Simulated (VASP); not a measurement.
# Cu (Im-3m) in VASP: a series of runs

Runs on Cu. Level: LDA. Tasks: single point.

All numbers are computed with VASP 6.6.1; they aren't measurements. Logs are shortened: lines on timing, memory, paths and dates and some standing lists are left out, and cuts for length are marked.

## 1. The cell of the first run

The structure is cubic, space group Im-3m (No. 229). The conventional cell has a = 2.796 Å, b = 2.796 Å, c = 2.796 Å, α = 90.00°, β = 90.00°, γ = 90.00°. Cu (site symmetry m-3m) has 14 Cu at 2.42 to 2.80 Å within 3.2 Å.

This isn't the form of Cu at room conditions, which is fcc.

## 2. Single point, LDA

INCAR reads:

```
SYSTEM = Cu
PREC = Accurate ; ENCUT = 600
EDIFF = 1E-6 ; ISMEAR = -1
SIGMA = 0.15 ; LREAL = .FALSE.
LASPH = .TRUE. ; NELM = 120
ALGO = Normal ; ISIF = 2
LWAVE = .FALSE. ; LCHARG = .FALSE.
GGA = CA ; NBANDS = 12
GGA_COMPAT = .FALSE.
```

KPOINTS reads:

```
regular mesh
0
G
  16 16 16
  0 0 0
```

POSCAR reads:

```
Cu
1.0
   -1.3982064875      1.3982064875      1.3982064875
    1.3982064875     -1.3982064875      1.3982064875
    1.3982064875      1.3982064875     -1.3982064875
Cu
1
Direct
    0.0000000000      0.0000000000      0.0000000000
```

Potentials or basis: VASP PAW LDA potentials, release 64 (Cu).

On the command line:

```
$ cat potpaw_LDA.64/Cu/POTCAR > POTCAR
$ mpirun -np 1 vasp_std > vasp.out
```

OUTCAR:

```text
SYSTEM = Cu
   PREC = Accurate
   ENCUT = 600
   EDIFF = 1E-6
   ISMEAR = -1
   LREAL = .FALSE.
   LASPH = .TRUE.
   NELM = 120
   ISIF = 2
   GGA = CA

 ion  position               nearest neighbor table
   1  0.000  0.000  0.000-

  LATTYP: Found a body centered cubic cell.
 ALAT       =     2.7964129750

  Lattice vectors:

 A1 = (  -1.3982064875,   1.3982064875,   1.3982064875)
 A2 = (   1.3982064875,  -1.3982064875,   1.3982064875)
 A3 = (   1.3982064875,   1.3982064875,  -1.3982064875)

Analysis of symmetry for initial positions (statically):
=====================================================================
 Subroutine PRICEL returns:
 Original cell was already a primitive cell.

 Routine SETGRP: Setting up the symmetry group for a
 body centered cubic supercell.

 Subroutine GETGRP returns: Found 48 space group operations
 (whereof 48 operations were pure point group operations)
 out of a pool of 48 trial point group operations.

The static configuration has the point symmetry O_h .

Analysis of symmetry for dynamics (positions and initial velocities):
=====================================================================
 Subroutine PRICEL returns:
 Original cell was already a primitive cell.

 Routine SETGRP: Setting up the symmetry group for a
 body centered cubic supercell.

 Subroutine GETGRP returns: Found 48 space group operations
 (whereof 48 operations were pure point group operations)
 out of a pool of 48 trial point group operations.

The dynamic configuration has the point symmetry O_h .

 Subroutine INISYM returns: Found 48 space group operations
 (whereof 48 operations are pure point group operations),
 and found     1 'primitive' translations

----------------------------------------------------------------------------------------

                                     Primitive cell

  volume of cell :      10.9339

  direct lattice vectors                    reciprocal lattice vectors
    -1.398206487  1.398206487  1.398206487     0.000000000  0.357600973  0.357600973
     1.398206487 -1.398206487  1.398206487     0.357600973  0.000000000  0.357600973
     1.398206487  1.398206487 -1.398206487     0.357600973  0.357600973  0.000000000

  length of vectors
     2.421764676  2.421764676  2.421764676     0.505724146  0.505724146  0.505724146

  position of ions in fractional coordinates (direct lattice)
     0.000000000  0.000000000  0.000000000
[... 81 lines left out ...]
   NFREE  =      0    steps in history (QN), initial steepest desc. (CG)
   ISIF   =      2    stress and relaxation
   ISYM   =      2    0-nonsym 1-usesym 2-fastsym
   POTIM  = 0.5000    time-step for ionic-motion
   TEBEG  =    0.0;   TEEND  =   0.0 temperature during run
   PSTRESS=    0.0 pullay stress
   NELECT =      11.0000    total number of electrons
   NUPDOWN=      -1.0000    fix difference up-down
   EMIN   =  10.00;   EMAX   =-10.00  energy-range for DOS
   EFERMI =   0.00;   METHOD = LEGACY
   ISMEAR =    -1;   SIGMA  =   0.15  broadening in eV -4-tet -1-fermi 0-gaus
   EFERMI_NEDOS =   21; number of points for ismear=-14 and -15
   IALGO  =     38    algorithm
   IMIX   =      4    mixing-type and parameters
     AMIX     =   0.40;   BMIX     =  1.00
     AMIX_MAG =   1.60;   BMIX_MAG =  1.00
  volume/ion in A,a.u.               =      10.93        73.79
  Fermi-wavevector in a.u.,A,eV,Ry     =   1.640392  3.099892 36.611744  2.690887
  Thomas-Fermi vector in A             =   2.731038
   LORBIT       =      0    0 simple, 1 ext, 2 COOP (PROOUT), +10 PAW based schemes
   GGA     = CA    functional components
   LHFCALC =     F    Hartree Fock is set to
   AEXX    =    0.0000 exact exchange contribution
   IVDW    =     0    specifies the selected vdW correction
   LEPSILON=     F    determine dielectric tensor
   LRPA    =     F    only Hartree local field effects (RPA)
 non-spin polarized calculation
  energy-cutoff  :      600.00
  volume of cell :       10.93
 maximum number of plane-waves:       378
   NGX =  9   NGY =  9   NGZ =  9

 number of electron      11.0000007 magnetization

 Free energy of the ion-electron system (eV)
  ---------------------------------------------------
  ext. energy  EPLUGINS =         0.00000000
  ---------------------------------------------------
  free energy    TOTEN  =        -4.67721862 eV

  energy without entropy =       -4.65215917  energy(sigma->0) =       -4.66468889

 E-fermi :   8.3605     XC(G=0): -13.5617

 val. band max:        8.3545049826   @ k =   0.3125   0.1250   0.0625
 cond. band min:       8.3757651261   @ k =   0.2500   0.1250   0.1250
 fundamental gap:      0.0212601435
 Fermi energy:         8.3605369739

 k-point     1 :       0.0000    0.0000    0.0000
  band No.  band energies     occupation
      1      -1.5992      2.00000
      2       4.9335      2.00000
      3       4.9335      2.00000
      4       4.9335      2.00000
      5       6.0889      2.00000
      6       6.0889      2.00000
      7      34.2231      0.00000
      8      34.2231      0.00000
      9      34.2231      0.00000
     10      38.4233      0.00000
     11      38.4233      0.00000
     12      38.4236      0.00000
[... 331 lines left out ...]
 k-point    24 :       0.2500    0.1875   -0.0000
  band No.  band energies     occupation
      1       2.8793      2.00000
      2       4.3121      2.00000
      3       4.6100      2.00000
      4       5.9017      2.00000
      5       6.2656      2.00000
      6       7.5169      1.99281
      7      18.6810      0.00000
      8      20.8606      0.00000
      9      27.2089      0.00000
     10      34.0884      0.00000
     11      37.4691      0.00000
     12      41.5671      0.00000

 [... further k-points ...]

------------------------ aborting loop because EDIFF is reached ----------------------------------------

  FORCE on cell =-STRESS in cart. coord.  units (eV):
  Direction    XX          YY          ZZ          XY          YZ          ZX
  --------------------------------------------------------------------------------------
  -------------------------------------------------------------------------------------
  Total        0.0627754      0.0627754      0.0627754      0.0000000      0.0000000      0.0000000
  in kB        9.1986957      9.1986957      9.1986957      0.0000000      0.0000000      0.0000000
  external PRESSURE =       9.1986957 kB  Pullay stress =       0.0000000 kB

 VOLUME and BASIS-vectors are now :
 -----------------------------------------------------------------------------
  energy-cutoff  :      600.00
  volume of cell :       10.93
      direct lattice vectors                 reciprocal lattice vectors
    -1.398206487  1.398206487  1.398206487     0.000000000  0.357600973  0.357600973
     1.398206487 -1.398206487  1.398206487     0.357600973  0.000000000  0.357600973
     1.398206487  1.398206487 -1.398206487     0.357600973  0.357600973  0.000000000

 POSITION                                       TOTAL-FORCE (eV/Angst)
 -----------------------------------------------------------------------------------
      0.00000      0.00000      0.00000        -0.000000     -0.000000     -0.000000
 -----------------------------------------------------------------------------------
    total drift:                                0.000000     -0.000000      0.000000

  FREE ENERGIE OF THE ION-ELECTRON SYSTEM (eV)
  ---------------------------------------------------
  free  energy   TOTEN  =        -4.6772186164 eV

  energy  without entropy=       -4.6521591674  energy(sigma->0) =       -4.66468889
```

OSZICAR:

```text
N       E                     dE             d eps       ncg     rms          rms(c)
DAV:   1     0.442996262284E+02    0.44300E+02   -0.58777E+03  3984   0.178E+03
DAV:   2    -0.417544181040E+01   -0.48475E+02   -0.44829E+02  3580   0.224E+02
DAV:   3    -0.567977313705E+01   -0.15043E+01   -0.14938E+01  4044   0.432E+01
DAV:   4    -0.568952143498E+01   -0.97483E-02   -0.97465E-02  3972   0.306E+00
DAV:   5    -0.568961006657E+01   -0.88632E-04   -0.88631E-04  4060   0.297E-01    0.795E+00
DAV:   6    -0.503780318771E+01    0.65181E+00   -0.14171E+01  4032   0.763E+01    0.366E+00
DAV:   7    -0.469593863255E+01    0.34186E+00   -0.21515E+00  4112   0.297E+01    0.685E-01
DAV:   8    -0.467822465795E+01    0.17714E-01   -0.90715E-03  4588   0.995E-01    0.223E-01
DAV:   9    -0.467720528358E+01    0.10194E-02   -0.43188E-03  4484   0.114E+00    0.151E-02
DAV:  10    -0.467721706118E+01   -0.11778E-04   -0.25433E-05  4232   0.749E-02    0.471E-03
DAV:  11    -0.467721861666E+01   -0.15555E-05   -0.46135E-07  2784   0.125E-02    0.493E-04
DAV:  12    -0.467721861638E+01    0.28035E-09   -0.55133E-08  1960   0.246E-03
   1 F= -.46772186E+01 E0= -.46646889E+01  d E =-.250594E-01
```

Wall time 12 s (1 thread of Intel Xeon 8481C, shared host); peak memory 0.13 GiB.

Results:

- Free energy: -4.6772 eV
- Pressure: 0.9 GPa
- Band gap on the k mesh: zero (an odd number of electrons rules out a gap without spin polarisation)

Levels at points of the mesh, in eV from the Fermi level:
```
           k point  band 3  band 4  band 5  band 6  band 7  band 8
(0.00, 0.00, 0.00)   -3.43   -3.43   -2.27   -2.27   25.86   25.86
(0.50, 0.00, 0.00)   -2.32   -2.15   -1.45   -0.79    4.74   18.13
(0.50, 0.50, 0.50)   -1.64   -1.64   -1.64    8.47    8.47    8.47
```

## 3. Single point, LDA

INCAR reads:

```
PREC = Accurate
ENCUT = 600
EDIFF = 1E-6
ISMEAR = 0
SIGMA = 0.1
LREAL = F
LASPH = T
NELM = 120
ALGO = Normal
ISIF = 2
LWAVE = F
LCHARG = F
GGA = CA
NBANDS = 12
GGA_COMPAT = F
```

KPOINTS reads:

```
Automatic mesh
0
Gamma
  10 10 10
```

POSCAR reads:

```
Cu
1.0
   -1.3977970091      1.3977970091      1.3977970091
    1.3977970091     -1.3977970091      1.3977970091
    1.3977970091      1.3977970091     -1.3977970091
Cu
1
Direct
    0.0000000000      0.0000000000      0.0000000000
```

Potentials or basis: VASP PAW LDA potentials, release 64 (Cu).

On the command line:

```
$ cat potpaw_LDA.64/Cu/POTCAR > POTCAR
$ mpirun -np 1 vasp_std > vasp.out
```

Wall time 7.1 s (1 thread of Intel Xeon 8481C, shared host); peak memory 0.12 GiB.

Results (log left out):

* Free energy: -4.6459 eV
* Pressure: 0.8 GPa
* Band gap on the k mesh: zero (an odd number of electrons rules out a gap without spin polarisation)

Levels at points of the mesh, in eV from the Fermi level:
| k point | band 1 | band 2 | band 3 | band 4 | band 5 | band 6 | band 7 | band 8 | band 9 | band 10 |
| --- | --- | --- | --- | --- | --- | --- | --- | --- | --- | --- |
| (0.00, 0.00, 0.00) | -10.01 | -3.48 | -3.48 | -3.48 | -2.33 | -2.33 | 25.83 | 25.83 | 25.83 | 30.04 |
| (0.50, 0.00, 0.00) | -5.60 | -4.28 | -2.37 | -2.20 | -1.50 | -0.83 | 4.70 | 18.10 | 18.34 | 22.31 |
| (0.50, 0.50, 0.50) | -5.19 | -5.19 | -1.69 | -1.69 | -1.69 | 8.44 | 8.44 | 8.44 | 14.25 | 14.25 |

The gap in the log of VASP goes by the Fermi energy; the results here count the filled bands.